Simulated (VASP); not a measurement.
# CuAg4Au7 in VASP: notebook

The runs below take CuAg4Au7 through single point, relaxation of cell and atoms, with PBE.

Everything below comes from runs of VASP 6.6.1. Logs are shortened: lines on timing, memory, paths and dates and some standing lists are left out, and cuts for length are marked.

## Step 1: The cell of the first run

The typed cell holds 12 atoms: a = 5.911 Å, b = 5.937 Å, c = 6.929 Å, α = 89.98°, β = 90.52°, γ = 120.02°.

## Step 2: Single point, PBE

Contents of INCAR:

```
SYSTEM = CuAg4Au7
PREC = Accurate
ENCUT = 520
EDIFF = 1E-6
ISMEAR = 0
SIGMA = 0.1
LREAL = .FALSE.
LASPH = .TRUE.
NELM = 80
ALGO = Fast
ISIF = 2
LWAVE = .FALSE.
LCHARG = .FALSE.
GGA = PE
NBANDS = 78
KPAR = 2
```

Contents of KPOINTS:

```
Automatic mesh
0
G
  7 7 5
  0 0 0
```

Contents of POSCAR:

```
CuAg4Au7
1.0
   -4.1606670000     -4.1986160000      0.0084960000
   -0.0063400000      4.1964400000      4.2003690000
   -3.9720720000      4.0157510000     -4.0140720000
Cu Ag Au
1 4 7
Direct
    0.3328079236      0.6666467877      0.6661409870
    0.8327994535      0.1666674054      0.6661415741
    0.3328515077      0.1666659465      0.6661394862
    0.0013982342      0.5007219170      0.9962399957
    0.6642014554      0.8325548946      0.3360430539
    0.4955708639      0.9936603461      0.9932880900
    0.0007096772      0.0007269003      0.0040055139
    0.6649347659      0.3325708548      0.3282834087
    0.1700844447      0.3396850963      0.3390113624
    0.4948286601      0.5039365621      0.9885190202
    0.8328191735      0.6666137457      0.6661392148
    0.1708439968      0.8293478270      0.3437722467
```

Potentials or basis: VASP PAW PBE potentials, release 64 (Cu, Ag, Au).

On the command line:

```
$ cat potpaw_PBE.64/Cu/POTCAR potpaw_PBE.64/Ag/POTCAR potpaw_PBE.64/Au/POTCAR > POTCAR
$ mpirun -np 2 vasp_std > vasp.out
```

OUTCAR:

```text
SYSTEM = CuAg4Au7
   PREC = Accurate
   ENCUT = 520
   EDIFF = 1E-6
   ISMEAR = 0
   LREAL = .FALSE.
   LASPH = .TRUE.
   NELM = 80
   ISIF = 2
   GGA = PE

 ion  position               nearest neighbor table
   1  0.333  0.667  0.666-  12 2.78  10 2.78   9 2.82   6 2.82   5 2.86   4 2.86  11 2.96  11 2.96
                             2 2.96   2 2.96   3 2.97   3 2.97
   2  0.833  0.167  0.666-   4 2.85   5 2.85   6 2.86   9 2.86   8 2.89   7 2.89   3 2.96   3 2.96
                             1 2.96   1 2.96  11 2.97  11 2.97
   3  0.333  0.167  0.666-  10 2.82  12 2.82   6 2.84   9 2.84   8 2.91   7 2.91   2 2.96   2 2.96
                            11 2.96  11 2.96   1 2.97   1 2.97
   4  0.001  0.501  0.996-  11 2.85   2 2.85   1 2.86   8 2.89  10 2.91   9 2.91   6 2.92  12 2.94
                             7 2.97   7 2.97   6 3.00  10 3.00
   5  0.664  0.833  0.336-  11 2.85   2 2.85   1 2.86   7 2.89  12 2.91   6 2.91   9 2.92  10 2.94
                             8 2.97   8 2.97   9 3.00  12 3.00
   6  0.496  0.994  0.993-   1 2.82   3 2.84   2 2.86   8 2.90  10 2.91   5 2.91   4 2.92   7 2.95
                            12 2.96   7 2.97   4 3.00  10 3.03
   7  0.001  0.001  0.004-   5 2.89   2 2.89   9 2.90  11 2.90   3 2.91  12 2.93   6 2.95  10 2.96
                             6 2.97   4 2.97  10 2.97   4 2.97
   8  0.665  0.333  0.328-   4 2.89   2 2.89   6 2.90  11 2.90   3 2.91  10 2.93   9 2.95  12 2.96
                             9 2.97   5 2.97  12 2.97   5 2.97
   9  0.170  0.340  0.339-   1 2.82   3 2.84   2 2.86   7 2.90  12 2.91   4 2.91   5 2.92   8 2.95
                            10 2.96   8 2.97   5 3.00  12 3.03
  10  0.495  0.504  0.989-   1 2.78   3 2.82  11 2.84   6 2.91   4 2.91   8 2.93   5 2.94   9 2.96
                             7 2.96   7 2.97   4 3.00   6 3.03
  11  0.833  0.667  0.666-  10 2.84  12 2.84   4 2.85   5 2.85   8 2.90   7 2.90   1 2.96   1 2.96
                             3 2.96   3 2.96   2 2.97   2 2.97
  12  0.171  0.829  0.344-   1 2.78   3 2.82  11 2.84   9 2.91   5 2.91   7 2.93   4 2.94   6 2.96
                             8 2.96   8 2.97   5 3.00   9 3.03

  LATTYP: Found a triclinic cell.
 ALAT       =     5.9109727103
 B/A-ratio  =     1.0044784353
 C/A-ratio  =     1.1722919447
 COS(alpha) =     0.0004000081
 COS(beta)  =     0.0089901458
 COS(gamma) =     0.5002603883

  Lattice vectors:

 A1 = (  -4.1606670000,  -4.1986160000,   0.0084960000)
 A2 = (   0.0063400000,  -4.1964400000,  -4.2003690000)
 A3 = (   3.9720720000,  -4.0157510000,   4.0140720000)

Analysis of symmetry for initial positions (statically):
=====================================================================
 Subroutine PRICEL returns:
 Original cell was already a primitive cell.

 Routine SETGRP: Setting up the symmetry group for a
 triclinic supercell.

 Subroutine GETGRP returns: Found  1 space group operations
 (whereof  1 operations were pure point group operations)
 out of a pool of  2 trial point group operations.

The static configuration has the point symmetry C_1 .

Analysis of symmetry for dynamics (positions and initial velocities):
=====================================================================
 Subroutine PRICEL returns:
 Original cell was already a primitive cell.

 Routine SETGRP: Setting up the symmetry group for a
 triclinic supercell.

 Subroutine GETGRP returns: Found  1 space group operations
 (whereof  1 operations were pure point group operations)
 out of a pool of  2 trial point group operations.

The dynamic configuration has the point symmetry C_1 .

 Subroutine INISYM returns: Found  1 space group operations
 (whereof  1 operations are pure point group operations),
 and found     1 'primitive' translations

----------------------------------------------------------------------------------------

                                     Primitive cell

  volume of cell :     210.5649

  direct lattice vectors                    reciprocal lattice vectors
    -4.160667000 -4.198616000  0.008496000    -0.160104758 -0.079356124  0.079040234
    -0.006340000  4.196440000  4.200369000    -0.079877634  0.079476497  0.158551600
    -3.972072000  4.015751000 -4.014072000    -0.083923704  0.082997117 -0.083046156

  length of vectors
     5.910972710  5.937444619  6.929385693     0.195392647  0.194513650  0.144320385

  position of ions in fractional coordinates (direct lattice)
     0.332807924  0.666646788  0.666140987
     0.832799454  0.166667405  0.666141574
     0.332851508  0.166665946  0.666139486
     0.001398234  0.500721917  0.996239996
     0.664201455  0.832554895  0.336043054
     0.495570864  0.993660346  0.993288090
     0.000709677  0.000726900  0.004005514
     0.664934766  0.332570855  0.328283409
     0.170084445  0.339685096  0.339011362
     0.494828660  0.503936562  0.988519020
     0.832819173  0.666613746  0.666139215
     0.170843997  0.829347827  0.343772247

  ion indices of the primitive-cell ions
   primitive index   ion index
                 1           1
                 2           2
                 3           3
                 4           4
                 5           5
                 6           6
                 7           7
                 8           8
                 9           9
                10          10
                11          11
                12          12

----------------------------------------------------------------------------------------

 KPOINTS: Automatic mesh

Automatic generation of k-mesh.
 Grid dimensions read from file:
 generate k-points for:    7    7    5

 Generating k-lattice:

  Cartesian coordinates                     Fractional coordinates (reciprocal lattice)
    -0.022872108 -0.011336589  0.011291462     0.142857143  0.000000000 -0.000000000
    -0.011411091  0.011353785  0.022650229     0.000000000  0.142857143  0.000000000
    -0.016784741  0.016599423 -0.016609231    -0.000000000 -0.000000000  0.200000000

  Length of vectors
     0.027913235  0.027787664  0.028864077

  Shift w.r.t. Gamma in fractional coordinates (k-lattice)
     0.000000000  0.000000000  0.000000000

 Subroutine IBZKPT returns following result:
 ===========================================

 Found    123 irreducible k-points:

 Following reciprocal coordinates:
            Coordinates               Weight
  0.000000  0.000000  0.000000      1.000000
  0.142857  0.000000 -0.000000      2.000000
  0.285714  0.000000 -0.000000      2.000000
  0.428571  0.000000  0.000000      2.000000
  0.000000  0.142857 -0.000000      2.000000
  0.142857  0.142857  0.000000      2.000000
[... 16 lines left out ...]
 -0.428571  0.428571  0.000000      2.000000
 -0.285714  0.428571  0.000000      2.000000
 [... further k-points ...]
   k-points           NKPTS =    123   k-points in BZ     NKDIM =    123   number of bands    NBANDS=     78
   number of dos      NEDOS =    301   number of ions     NIONS =     12
   total plane-waves  NPLWV = 124416
   dimension x,y,z NGX =    48 NGY =   48 NGZ =   54
   dimension x,y,z NGXF=    96 NGYF=   96 NGZF=  108
   ions per type =               1   4   7
   NGX,Y,Z   is equivalent  to a cutoff of  13.50, 13.44, 12.96 a.u.
   NGXF,Y,Z  is equivalent  to a cutoff of  27.00, 26.88, 25.91 a.u.
 SYSTEM =  CuAg4Au7
   PREC   = accura    normal or accurate (medium, high low for compatibility)
   ISTART =      0    job   : 0-new  1-cont  2-samecut
   ICHARG =      2    charge: 1-file 2-atom 10-const
   ISPIN  =      1    spin polarized calculation?
   LNONCOLLINEAR =      F non collinear calculations
   LSORBIT =      F    spin-orbit coupling
   LASPH  =      T    aspherical Exc in radial PAW
   ENCUT  =  520.0 eV  38.22 Ry    6.18 a.u.  10.99 11.04 12.88*2*pi/ulx,y,z
   NELM   =     80;   NELMIN=  2; NELMDL= -5     # of ELM steps
   EDIFF  = 0.1E-05   stopping-criterion for ELM
   LREAL  =      F    real-space projection
   EDIFFG = 0.1E-04   stopping-criterion for IOM
   NSW    =      0    number of steps for IOM
   IBRION =     -1    ionic relax: 0-MD 1-quasi-New 2-CG
   NFREE  =      0    steps in history (QN), initial steepest desc. (CG)
   ISIF   =      2    stress and relaxation
   ISYM   =      2    0-nonsym 1-usesym 2-fastsym
   POTIM  = 0.5000    time-step for ionic-motion
   TEBEG  =    0.0;   TEEND  =   0.0 temperature during run
   PSTRESS=    0.0 pullay stress
   NELECT =     132.0000    total number of electrons
   NUPDOWN=      -1.0000    fix difference up-down
   EMIN   =  10.00;   EMAX   =-10.00  energy-range for DOS
   EFERMI =   0.00;   METHOD = LEGACY
   ISMEAR =     0;   SIGMA  =   0.10  broadening in eV -4-tet -1-fermi 0-gaus
   EFERMI_NEDOS =   21; number of points for ismear=-14 and -15
   IALGO  =     68    algorithm
   IMIX   =      4    mixing-type and parameters
     AMIX     =   0.40;   BMIX     =  1.00
     AMIX_MAG =   1.60;   BMIX_MAG =  1.00
  volume/ion in A,a.u.               =      17.55       118.41
  Fermi-wavevector in a.u.,A,eV,Ry     =   1.401105  2.647705 26.709545  1.963096
  Thomas-Fermi vector in A             =   2.524000
   LORBIT       =      0    0 simple, 1 ext, 2 COOP (PROOUT), +10 PAW based schemes
   GGA     = PE    functional components
   LHFCALC =     F    Hartree Fock is set to
   AEXX    =    0.0000 exact exchange contribution
   IVDW    =     0    specifies the selected vdW correction
   LEPSILON=     F    determine dielectric tensor
   LRPA    =     F    only Hartree local field effects (RPA)
 non-spin polarized calculation
 RMM-DIIS sequential band-by-band and
 Gauss-broadening in eV      SIGMA  =   0.10
  energy-cutoff  :      520.00
  volume of cell :      210.56
 maximum number of plane-waves:      5693
 NGX is ok and might be reduce to    48

 number of electron     131.9999990 magnetization

 Free energy of the ion-electron system (eV)
  ---------------------------------------------------
  ext. energy  EPLUGINS =         0.00000000
  ---------------------------------------------------
  free energy    TOTEN  =       -37.48211401 eV

  energy without entropy =      -37.46465738  energy(sigma->0) =      -37.47338569

 E-fermi :   8.1811     XC(G=0): -12.2159

 val. band max:        8.1786433247   @ k =   0.0000   0.0000   0.2000
 cond. band min:       8.1816896461   @ k =  -0.4286   0.2857   0.2000
 fundamental gap:      0.0030463214
 Fermi energy:         8.1810521773

 k-point     1 :       0.0000    0.0000    0.0000
  band No.  band energies     occupation
      1      -0.5401      2.00000
      2       1.4718      2.00000
      3       1.6718      2.00000
      4       1.8274      2.00000
      5       1.8878      2.00000
      6       1.9246      2.00000
[... 70 lines left out ...]
     77      12.8719      0.00000
     78      13.1605      0.00000

 k-point     2 :       0.1429    0.0000   -0.0000
  band No.  band energies     occupation
      1      -0.3983      2.00000
      2       1.5816      2.00000
      3       1.7434      2.00000
      4       1.8817      2.00000
      5       1.9665      2.00000
      6       1.9819      2.00000
[... 70 lines left out ...]
     77      13.6900      0.00000
     78      13.8729      0.00000
[... 1699 lines left out ...]
     77      15.3571      0.00000
     78      15.9892      0.00000

 k-point    24 :      -0.2857    0.4286    0.0000
  band No.  band energies     occupation
      1       0.3727      2.00000
      2       1.6954      2.00000
      3       2.0430      2.00000
      4       2.1339      2.00000
      5       2.2067      2.00000
      6       2.2700      2.00000
[... 70 lines left out ...]
     77      14.5168      0.00000
     78      15.4638      0.00000

 [... further k-points ...]

------------------------ aborting loop because EDIFF is reached ----------------------------------------

  FORCE on cell =-STRESS in cart. coord.  units (eV):
  Direction    XX          YY          ZZ          XY          YZ          ZX
  --------------------------------------------------------------------------------------
  -------------------------------------------------------------------------------------
  Total       -0.6518627     -0.6522098     -0.6008877     -0.9955809     -1.0141207      0.9870797
  in kB       -4.9599880     -4.9626291     -4.5721220     -7.5753220     -7.7163903      7.5106363
  external PRESSURE =      -4.8315797 kB  Pullay stress =       0.0000000 kB

 VOLUME and BASIS-vectors are now :
 -----------------------------------------------------------------------------
  energy-cutoff  :      520.00
  volume of cell :      210.56
      direct lattice vectors                 reciprocal lattice vectors
    -4.160667000 -4.198616000  0.008496000    -0.160104758 -0.079356124  0.079040234
    -0.006340000  4.196440000  4.200369000    -0.079877634  0.079476497  0.158551600
    -3.972072000  4.015751000 -4.014072000    -0.083923704  0.082997117 -0.083046156

 POSITION                                       TOTAL-FORCE (eV/Angst)
 -----------------------------------------------------------------------------------
     -4.03489      4.07527      0.12905        -0.000382      0.000158     -0.000139
     -6.11202     -0.12214     -1.96680        -0.000605     -0.001525     -0.000963
     -4.03189      1.97694     -1.97105         0.001233      0.000663     -0.000587
     -3.96613      6.09603     -1.89575        -0.012727     -0.009482      0.025912
     -4.10359      2.05451      2.15378         0.010585      0.008724     -0.025498
     -6.01362      6.07792      0.19082         0.025162     -0.022933     -0.019552
     -0.01887      0.01616     -0.01302         0.034157     -0.034515      0.022102
     -4.07265     -0.07789      0.08482        -0.033824      0.034508     -0.021759
     -2.05640      2.07273      0.06743        -0.024292      0.021558      0.017912
     -5.98848      4.00679     -1.84706         0.006334      0.026344      0.016646
     -6.11526      1.97577      0.13317        -0.000374      0.000992      0.001554
     -2.08157      4.14350      2.10509        -0.005266     -0.024492     -0.015627
 -----------------------------------------------------------------------------------
    total drift:                                0.000097      0.000053      0.000094

  FREE ENERGIE OF THE ION-ELECTRON SYSTEM (eV)
  ---------------------------------------------------
  free  energy   TOTEN  =       -37.4821140121 eV

  energy  without entropy=      -37.4646573760  energy(sigma->0) =      -37.47338569
```

Wall time 13 min (2 MPI ranks of AMD EPYC 9R45 (Zen 5), shared host); peak memory 1.4 GiB.

Results:

- Free energy: -37.4821 eV
- Pressure: -0.5 GPa
- Largest force: 0.053 eV/Å
- Band gap on the k mesh: zero (bands 66 and 67 overlap by 1.05 eV)

Forces on the atoms (eV/Å):
```
Cu   0.000  0.000  0.000
Ag  -0.001 -0.002 -0.001
Ag   0.001  0.001 -0.001
Ag  -0.013 -0.009  0.026
Ag   0.011  0.009 -0.025
Au   0.025 -0.023 -0.020
Au   0.034 -0.035  0.022
Au  -0.034  0.035 -0.022
Au  -0.024  0.022  0.018
Au   0.006  0.026  0.017
Au   0.000  0.001  0.002
Au  -0.005 -0.024 -0.016
```

Stress tensor (GPa, compression positive):
```
-0.50 -0.76  0.75
-0.76 -0.50 -0.77
 0.75 -0.77 -0.46
```

Levels at points of the mesh, in eV from the Fermi level:
```csv
k point,band 64,band 65,band 66,band 67,band 68,band 69
"(0.00, 0.00, 0.00)",0.27,0.38,0.47,0.50,0.55,0.63
```

Caveat: spin-orbit coupling is left out, which moves the levels of the heavy elements.

## Step 3: Relaxation of cell and atoms, PBE

Contents of INCAR:

```
PREC     = Accurate       # precision mode
ENCUT    = 600            # plane-wave cutoff, eV
EDIFF    = 1E-7           # SCF threshold, eV
ISMEAR   = 0              # smearing method
SIGMA    = 0.1            # smearing width, eV
LREAL    = F              # projectors in reciprocal space
LASPH    = T              # aspherical terms in the spheres
NELM     = 80             # most SCF steps
ALGO     = Fast           # electronic algorithm
ISIF     = 3              # what is computed and relaxed
LWAVE    = F              # write WAVECAR
LCHARG   = F              # write CHGCAR
GGA      = PE             # functional
IBRION   = 2              # ionic algorithm
NSW      = 45             # ionic steps
EDIFFG   = -0.04          # ionic threshold
ISYM     = 0
```

Contents of KPOINTS:

```
Automatic mesh
0
Gamma
  4 4 3
```

Contents of POSCAR:

```
CuAg4Au7
1.0
   -4.2195715107     -4.2349856476      0.0019758673
   -0.0048195411      4.2378293214      4.2555607815
   -3.8940794426      3.9114694468     -3.9243813659
Cu Ag Au
1 4 7
Direct
    0.3327283039      0.6666472005      0.6660454216
    0.8328118893      0.1666738072      0.6661544817
    0.3328443559      0.1666693465      0.6661460356
    0.0029562693      0.5015214607      0.9953807109
    0.6626770605      0.8317546404      0.3369222613
    0.4941854626      0.9912563118      0.9934454459
    0.0011276204      0.0005225463      0.0044817375
    0.6644993710      0.3327589747      0.3278168971
    0.1714553971      0.3420767119      0.3388700902
    0.4936584524      0.5055828818      0.9887522898
    0.8328425978      0.6666020421      0.6661409571
    0.1720633763      0.8277323595      0.3435676250
```

Potentials or basis: VASP PAW PBE potentials, release 64 (Cu, Ag, Au).

On the command line:

```
$ cat potpaw_PBE.64/Cu/POTCAR potpaw_PBE.64/Ag/POTCAR potpaw_PBE.64/Au/POTCAR > POTCAR
$ mpirun -np 1 vasp_std > vasp.out
```

Run time: 1.7 h. Hardware: 1 thread of Oxide Virtual Turin-like, shared host; peak memory 0.62 GiB.

It converged, with:

```
Free energy                           : -37.3910 eV
Relaxed volume                        : 17.51 Å³/atom
Relaxed cell                          : a = 5.910 Å, b = 5.934 Å, c = 6.920 Å, α = 90.02°, β = 90.42°, γ = 120.01°
Space group after relaxing (to 0.1 Å) : P-1 (No. 2)
Energy gained by relaxing             : 3.4 meV/atom
Ionic steps                           : 6
Pressure after relaxing               : 0.0 GPa
Largest force after relaxing          : 0.030 eV/Å
Band gap on the k mesh                : zero (bands 66 and 67 overlap by 0.68 eV)
```

Forces in eV/Å, atoms in the order of the input:
```
Cu  -0.001  0.000  0.000
Ag   0.000  0.000  0.000
Ag   0.000  0.000  0.000
Ag   0.007  0.014 -0.016
Ag  -0.006 -0.014  0.017
Au  -0.012  0.008  0.020
Au   0.016 -0.005  0.013
Au  -0.017  0.005 -0.012
Au   0.012 -0.008 -0.020
Au  -0.003 -0.029 -0.006
Au   0.000  0.000  0.000
Au   0.003  0.029  0.006
```

Stress tensor (GPa, compression positive):
```
-0.01  0.01 -0.02
 0.01  0.02  0.00
-0.02  0.00  0.09
```

The path:
```
step  energy change (eV)  largest force (eV/Å)  pressure (GPa)  volume (Å³)
   1              0.0000                0.0240            0.12       210.70
   2             -0.0250                0.0373           -0.26       211.09
   3             -0.0358                0.0842           -0.68       211.53
   4             -0.0365                0.0612            0.78       208.87
   5             -0.0396                0.0726            0.06       210.13
   6             -0.0408                0.0299            0.03       210.16
```

Final structure:
```
CELL_PARAMETERS angstrom
-4.16344 -4.19485 0.00634
-0.00470 4.19321 4.19923
-3.97093 4.00668 -4.00854
ATOMIC_POSITIONS crystal
Cu 0.33277 0.66665 0.66612
Ag 0.83281 0.16664 0.66615
Ag 0.33282 0.16666 0.66615
Ag 0.00199 0.50120 0.99552
Ag 0.66368 0.83210 0.33679
Au 0.49473 0.99228 0.99307
Au 0.00091 0.00043 0.00449
Au 0.66473 0.33286 0.32780
Au 0.17090 0.34101 0.33921
Au 0.49435 0.50501 0.98866
Au 0.83284 0.66664 0.66615
Au 0.17131 0.82832 0.34361
```

Levels at points of the mesh, in eV from the Fermi level:
```tsv
k point	band 64	band 65	band 66	band 67	band 68	band 69
(0.00, 0.00, 0.00)	0.14	0.25	0.35	0.38	0.43	0.50
(0.50, 0.00, 0.00)	-1.08	-0.90	-0.67	-0.33	-0.15	1.94
(0.00, 0.50, 0.00)	-1.06	-0.73	-0.65	-0.24	-0.20	1.94
(0.50, 0.50, 0.00)	-1.10	-0.97	-0.65	-0.24	-0.06	2.14
```

Caveat: spin-orbit coupling is left out, which moves the levels of the heavy elements.

The gap in the log of VASP goes by the Fermi energy; the results here count the filled bands.